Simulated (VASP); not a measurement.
# SnSe (Fm-3m) in VASP: further runs

Runs on SnSe. Level: LDA. Tasks: vibrations by perturbation theory, elastic constants.

Everything below comes from runs of VASP 6.6.1. Logs are shortened: lines on timing, memory, paths and dates and some standing lists are left out, and cuts for length are marked.

**1. The cell of the first run**

It takes space group Fm-3m (No. 225, cubic). The conventional cell has a = 6.020 Å, b = 6.020 Å, c = 6.020 Å, α = 90.00°, β = 90.00°, γ = 90.00°. Sn (site symmetry m-3m) has 6 Se at 3.01 Å within 4.0 Å. Within 4.0 Å of Se (site symmetry m-3m) lie 6 Sn at 3.01 Å.

**2. Vibrations by perturbation theory, LDA**

File INCAR:

```
PREC = Accurate ; ENCUT = 520
EDIFF = 1E-8 ; ISMEAR = 0
SIGMA = 0.01 ; LREAL = False
LASPH = True ; NELM = 60
ALGO = Normal ; ISIF = 2
LWAVE = False ; LCHARG = False
GGA = CA ; NBANDS = 17
IBRION = 8 ; NSW = 1
LEPSILON = True
```

File KPOINTS:

```
regular mesh
0
Gamma
  6 6 6
```

File POSCAR:

```
SnSe
1.0
    0.0000000000      3.0100000000      3.0100000000
    3.0100000000      0.0000000000      3.0100000000
    3.0100000000      3.0100000000      0.0000000000
Sn Se
1 1
Direct
    0.0000000000      0.0000000000      0.0000000000
    0.5000000000      0.5000000000      0.5000000000
```

Potentials or basis: VASP PAW LDA potentials, release 64 (Sn_d, Se).

Run with:

```bash
$ cat potpaw_LDA.64/Sn_d/POTCAR potpaw_LDA.64/Se/POTCAR > POTCAR
$ mpirun -np 1 vasp_std > vasp.out
```

OUTCAR:

```text
PREC = Accurate
   ENCUT = 520
   EDIFF = 1E-8
   ISMEAR = 0
   LREAL = False
   LASPH = True
   NELM = 60
   ISIF = 2
   GGA = CA
   IBRION = 8
   NSW = 1
   LEPSILON = True

 ion  position               nearest neighbor table
   1  0.000  0.000  0.000-   2 3.01   2 3.01   2 3.01   2 3.01   2 3.01   2 3.01
   2  0.500  0.500  0.500-   1 3.01   1 3.01   1 3.01   1 3.01   1 3.01   1 3.01

  LATTYP: Found a face centered cubic cell.
 ALAT       =     6.0200000000

  Lattice vectors:

 A1 = (   0.0000000000,   3.0100000000,   3.0100000000)
 A2 = (   3.0100000000,   0.0000000000,   3.0100000000)
 A3 = (   3.0100000000,   3.0100000000,   0.0000000000)

Analysis of symmetry for initial positions (statically):
=====================================================================
 Subroutine PRICEL returns:
 Original cell was already a primitive cell.

 Routine SETGRP: Setting up the symmetry group for a
 face centered cubic supercell.

 Subroutine GETGRP returns: Found 48 space group operations
[... 9 lines left out ...]

 Routine SETGRP: Setting up the symmetry group for a
 face centered cubic supercell.

 Subroutine GETGRP returns: Found 48 space group operations
[... 11 lines left out ...]
                                     Primitive cell

  volume of cell :      54.5418

  direct lattice vectors                    reciprocal lattice vectors
     0.000000000  3.010000000  3.010000000    -0.166112957  0.166112957  0.166112957
     3.010000000  0.000000000  3.010000000     0.166112957 -0.166112957  0.166112957
     3.010000000  3.010000000  0.000000000     0.166112957  0.166112957 -0.166112957

  length of vectors
     4.256782823  4.256782823  4.256782823     0.287716081  0.287716081  0.287716081

  position of ions in fractional coordinates (direct lattice)
     0.000000000  0.000000000  0.000000000
     0.500000000  0.500000000  0.500000000

  ion indices of the primitive-cell ions
   primitive index   ion index
                 1           1
                 2           2

----------------------------------------------------------------------------------------

 KPOINTS: regular mesh

Automatic generation of k-mesh.
 Grid dimensions read from file:
 generate k-points for:    6    6    6

 Generating k-lattice:

  Cartesian coordinates                     Fractional coordinates (reciprocal lattice)
    -0.027685493  0.027685493  0.027685493     0.166666667  0.000000000  0.000000000
     0.027685493 -0.027685493  0.027685493     0.000000000  0.166666667  0.000000000
     0.027685493  0.027685493 -0.027685493     0.000000000  0.000000000  0.166666667

  Length of vectors
     0.047952680  0.047952680  0.047952680

  Shift w.r.t. Gamma in fractional coordinates (k-lattice)
     0.000000000  0.000000000  0.000000000

 Subroutine IBZKPT returns following result:
 ===========================================

 Found     16 irreducible k-points:

 Following reciprocal coordinates:
            Coordinates               Weight
  0.000000  0.000000  0.000000      1.000000
  0.166667  0.000000  0.000000      8.000000
  0.333333  0.000000  0.000000      8.000000
  0.500000  0.000000  0.000000      4.000000
  0.166667  0.166667  0.000000      6.000000
  0.333333  0.166667  0.000000     24.000000
[... 8 lines left out ...]
 -0.333333  0.333333  0.166667     24.000000
 -0.333333  0.500000  0.166667     12.000000
   k-points           NKPTS =     16   k-points in BZ     NKDIM =     16   number of bands    NBANDS=     17
   number of dos      NEDOS =    301   number of ions     NIONS =      2
   total plane-waves  NPLWV =  32768
   dimension x,y,z NGX =    32 NGY =   32 NGZ =   32
   dimension x,y,z NGXF=    64 NGYF=   64 NGZF=   64
   ions per type =               1   1
   NGX,Y,Z   is equivalent  to a cutoff of  12.50, 12.50, 12.50 a.u.
   NGXF,Y,Z  is equivalent  to a cutoff of  24.99, 24.99, 24.99 a.u.
 SYSTEM =  unknown system
   PREC   = accura    normal or accurate (medium, high low for compatibility)
   ISTART =      0    job   : 0-new  1-cont  2-samecut
   ICHARG =      2    charge: 1-file 2-atom 10-const
[... 388 lines left out ...]
     0.000000000  3.010000000  3.010000000    -0.166112957  0.166112957  0.166112957
     3.010000000  0.000000000  3.010000000     0.166112957 -0.166112957  0.166112957
     3.010000000  3.010000000  0.000000000     0.166112957  0.166112957 -0.166112957

 POSITION                                       TOTAL-FORCE (eV/Angst)
 -----------------------------------------------------------------------------------
      0.00000      0.00000      0.00000         0.000000     -0.000000      0.000000
      3.01000      3.01000      3.01000         0.000000      0.000000     -0.000000
 -----------------------------------------------------------------------------------
    total drift:                                0.000000     -0.000000     -0.000000

  FREE ENERGIE OF THE ION-ELECTRON SYSTEM (eV)
  ---------------------------------------------------
  free  energy   TOTEN  =        -9.4932041746 eV

  energy  without entropy=       -9.4932041746  energy(sigma->0) =       -9.49320417

 HEAD OF MICROSCOPIC STATIC DIELECTRIC TENSOR (INDEPENDENT PARTICLE, excluding Hartree and local field effects)
 ------------------------------------------------------
          24.607549     0.000000    -0.000000
           0.000000    24.607549     0.000000
          -0.000000     0.000000    24.607549
 ------------------------------------------------------

 Free energy of the ion-electron system (eV)
  ---------------------------------------------------
  ---------------------------------------------------
  free energy    TOTEN  =        -3.51133434 eV

  energy without entropy =       -3.51133434

------------------------ aborting loop because EDIFF is reached ----------------------------------------

--------------------------------------- Ionic step        2  -------------------------------------------

------------------------ aborting loop because EDIFF is reached ----------------------------------------

--------------------------------------- Ionic step        3  -------------------------------------------

------------------------ aborting loop because EDIFF is reached ----------------------------------------

 PIEZOELECTRIC TENSOR FIELD DIRECTION 3  (e Angst)
 -----------------------------------------------------------------------------
     0.00783  0.00000  0.00000           (  0.00000  0.00000  0.00000)
     0.00000  0.00783  0.00000           (  0.00000  0.00000  0.00000)
     0.00000 -0.00000 -0.00655           (  0.00000  0.00000  0.00002)

 PIEZOELECTRIC TENSOR FIELD DIRECTION 3  (C/m^2)
 -----------------------------------------------------------------------------
     0.00230  0.00000  0.00000
     0.00000  0.00230  0.00000
     0.00000 -0.00000 -0.00193

--------------------------------------- Ionic step        4  -------------------------------------------

------------------------ aborting loop because EDIFF is reached ----------------------------------------

[... ionic steps 5 to 6 ...]

--------------------------------------- Ionic step        7  -------------------------------------------

 Free energy of the ion-electron system (eV)
  ---------------------------------------------------
  ---------------------------------------------------
  free energy    TOTEN  =        -0.08392631 eV

  energy without entropy =       -0.08392631

------------------------ aborting loop because EDIFF is reached ----------------------------------------

 INTERNAL STRAIN TENSOR  FOR ION    2  DIRECTION 1   (eV/Angst):
 -----------------------------------------------------------------------------
    -0.00043  0.00000 -0.00000
    -0.00000  0.00488  0.00000
     0.00000  0.00000  0.00488

 MACROSCOPIC STATIC DIELECTRIC TENSOR (including local field effects in DFT)
 ------------------------------------------------------
          23.505156     0.000000    -0.000000
          -0.000000    23.505156     0.000000
           0.000000    -0.000000    23.505156
 ------------------------------------------------------

 PIEZOELECTRIC TENSOR (including local field effects)  for field in x, y, z        (e  Angst)
          XX          YY          ZZ          XY          YZ          ZX
  --------------------------------------------------------------------------------
  x     0.00000     0.00000     0.00000     0.00000     0.00000     0.00000
  y     0.00000     0.00000     0.00000     0.00000     0.00000     0.00000
  z     0.00000     0.00000     0.00000     0.00000     0.00000     0.00000

 PIEZOELECTRIC TENSOR (including local field effects)  for field in x, y, z        (C/m^2)
          XX          YY          ZZ          XY          YZ          ZX
  --------------------------------------------------------------------------------
  x     0.00000     0.00000     0.00000     0.00000     0.00000     0.00000
  y     0.00000     0.00000     0.00000     0.00000     0.00000     0.00000
  z     0.00000     0.00000     0.00000     0.00000     0.00000     0.00000

 BORN EFFECTIVE CHARGES (including local field effects) (in |e|, cummulative output)
 ---------------------------------------------------------------------------------
 ion    1
    1     5.73413     0.00000     0.00000
    2     0.00000     5.73413     0.00000
    3     0.00000     0.00000     5.73413
 ion    2
    1    -5.73413     0.00000     0.00000
    2     0.00000    -5.73413     0.00000
    3     0.00000     0.00000    -5.73413

 INTERNAL STRAIN TENSOR FOR ION    2 for displacements in x,y,z  (eV/Angst):
          X           Y           Z          XY          YZ          ZX
  --------------------------------------------------------------------------------
  x     0.00000     0.00000     0.00000     0.00000     0.00000     0.00000
  y     0.00000     0.00000     0.00000     0.00000     0.00000     0.00000
  z     0.00000     0.00000     0.00000     0.00000     0.00000     0.00000

 SECOND DERIVATIVES (NOT SYMMETRIZED)
 ------------------------------------
               1X          1Y          1Z          2X          2Y          2Z
  1X     0.220698    0.000000    0.000000   -0.220698    0.000000    0.000000
  1Y     0.000000    0.220698    0.000000    0.000000   -0.220698    0.000000
  1Z     0.000000    0.000000    0.220698    0.000000    0.000000   -0.220698
  2X    -0.236919    0.000000    0.000000    0.236919    0.000000    0.000000
  2Y     0.000000   -0.236919    0.000000    0.000000    0.236919    0.000000
  2Z     0.000000    0.000000   -0.236919    0.000000    0.000000    0.236919

 Eigenvectors and eigenvalues of the dynamical matrix
 ----------------------------------------------------

   1 f  =    0.018783 THz     0.118018 2PiTHz    0.626536 cm-1     0.077681 meV
             X         Y         Z           dx          dy          dz
      0.000000  0.000000  0.000000    -0.370434   -0.692922    0.000000
      3.010000  3.010000  3.010000    -0.291632   -0.545517    0.000000
[... 21 lines left out ...]
   6 f/i=    1.089975 THz     6.848518 2PiTHz   36.357667 cm-1     4.507774 meV
             X         Y         Z           dx          dy          dz
      0.000000  0.000000  0.000000     0.000000   -0.618577    0.000000
      3.010000  3.010000  3.010000    -0.000000    0.785724    0.000000

--------------------------------------------------------------------------------------------------------

 MACROSCOPIC STATIC DIELECTRIC TENSOR IONIC CONTRIBUTION
 ------------------------------------------------------
           0.000000     0.000000     0.000000
           0.000000     0.000000     0.000000
           0.000000     0.000000     0.000000
 ------------------------------------------------------

 ELASTIC MODULI CONTR FROM IONIC RELAXATION (kBar)
 Direction    XX          YY          ZZ          XY          YZ          ZX
 --------------------------------------------------------------------------------
 XX           0.0000      0.0000      0.0000      0.0000      0.0000      0.0000
 YY           0.0000      0.0000      0.0000      0.0000      0.0000      0.0000
 ZZ           0.0000      0.0000      0.0000      0.0000      0.0000      0.0000
 XY           0.0000      0.0000      0.0000      0.0000      0.0000      0.0000
 YZ           0.0000      0.0000      0.0000      0.0000      0.0000      0.0000
 ZX           0.0000      0.0000      0.0000      0.0000      0.0000      0.0000
 --------------------------------------------------------------------------------

 PIEZOELECTRIC TENSOR IONIC CONTR  for field in x, y, z        (C/m^2)
          XX          YY          ZZ          XY          YZ          ZX
  --------------------------------------------------------------------------------
  x     0.00000     0.00000     0.00000     0.00000     0.00000     0.00000
  y     0.00000     0.00000     0.00000     0.00000     0.00000     0.00000
  z     0.00000     0.00000     0.00000     0.00000     0.00000     0.00000
```

Run time: 3.5 min. Hardware: 1 thread of Intel Xeon 6975P-C, shared host; peak memory 0.23 GiB.

What came out:

* Electronic dielectric tensor (diagonal): 23.51
* Born charges (mean of the diagonal): Sn +5.73; Se -5.73 e
* Highest phonon frequency at Γ, LO-TO splitting left out: 1 cm⁻¹
* Most unstable mode: 36i cm⁻¹

Phonon frequencies in cm⁻¹ (negative: imaginary):
```
              q point        frequencies
(0.000, 0.000, 0.000)  -36 -36 -36 1 1 1
```

Electronic dielectric tensor:
```
23.51  0.00  0.00
 0.00 23.51  0.00
 0.00  0.00 23.51
```

Born effective charge tensors (e):
atom 1, Sn
```
5.73 0.00 0.00
0.00 5.73 0.00
0.00 0.00 5.73
```
atom 2, Se
```
-5.73  0.00  0.00
 0.00 -5.73  0.00
 0.00  0.00 -5.73
```

Caveat: the cell wasn't relaxed at this level first, which shifts response properties; some modes are imaginary; spin-orbit coupling is left out, which moves the levels of the heavy elements.

**3. Elastic constants, LDA**

File INCAR:

```
PREC     = Accurate       # precision mode
ENCUT    = 600            # plane-wave cutoff, eV
EDIFF    = 1E-8           # SCF threshold, eV
ISMEAR   = 0              # smearing method
SIGMA    = 0.01           # smearing width, eV
LREAL    = F              # projectors in reciprocal space
LASPH    = T              # aspherical terms in the spheres
NELM     = 80             # most SCF steps
ALGO     = Normal         # electronic algorithm
ISIF     = 3              # what is computed and relaxed
LWAVE    = F              # write WAVECAR
LCHARG   = F              # write CHGCAR
NBANDS   = 17             # bands
IBRION   = 6              # ionic algorithm
NFREE    = 2            
POTIM    = 0.015          # step
NSW      = 1              # ionic steps
```

File KPOINTS:

```
Automatic mesh
0
Gamma
  6 6 6
```

POSCAR is that of step 2.

Potentials or basis: VASP PAW LDA potentials, release 64 (Sn_d, Se).

Run with:

```bash
$ cat potpaw_LDA.64/Sn_d/POTCAR potpaw_LDA.64/Se/POTCAR > POTCAR
$ mpirun -np 1 vasp_std > vasp.out
```

Run time: 5.4 min. Hardware: 1 thread of AMD EPYC 9R45 (Zen 5), shared host; peak memory 0.27 GiB.

It converged, with:

| Property | Result |
| --- | --- |
| Elastic constants C11, C12, C44 | 117, 9, 20 GPa |
| Voigt bulk modulus | 45 GPa |
| Highest phonon frequency at Γ, LO-TO splitting left out | 0 cm⁻¹ |
| Most unstable mode | 37i cm⁻¹ |

Phonon frequencies in cm⁻¹ (negative: imaginary):
```tsv
q point	frequencies
(0.000, 0.000, 0.000)	-37 -37 -37 0 0 0
```

Elastic tensor in Voigt notation (GPa, in the Cartesian axes of the cell as first typed):
```
117   9   9   0   0   0
  9 117   9   0   0   0
  9   9 117   0   0   0
  0   0   0  20   0   0
  0   0   0   0  20   0
  0   0   0   0   0  20
```

Clamped-ion elastic tensor (GPa):
```
117   9   9   0   0   0
  9 117   9   0   0   0
  9   9 117   0   0   0
  0   0   0  20   0   0
  0   0   0   0  20   0
  0   0   0   0   0  20
```

Pressure term: the cell is under a tension of 3.6 GPa (a pressure of −3.6 GPa), the mean of the first three numbers on the first "in kB" line of OUTCAR. By the convention of its IBRION = 6 tables, VASP leaves the pressure out of the nine constants of the upper-left block (C11, C12, …, C33). The slopes of stress against strain, which give the moduli and decide stability, include it. So 3.6 GPa was taken from those nine, and the others, such as C44, are unchanged. That makes C11 117 GPa in place of 121, and the Voigt bulk modulus 45 GPa in place of 49.

Caveat: the cell is under stress, which shifts elastic constants; some modes are imaginary; spin-orbit coupling is left out, which moves the levels of the heavy elements.
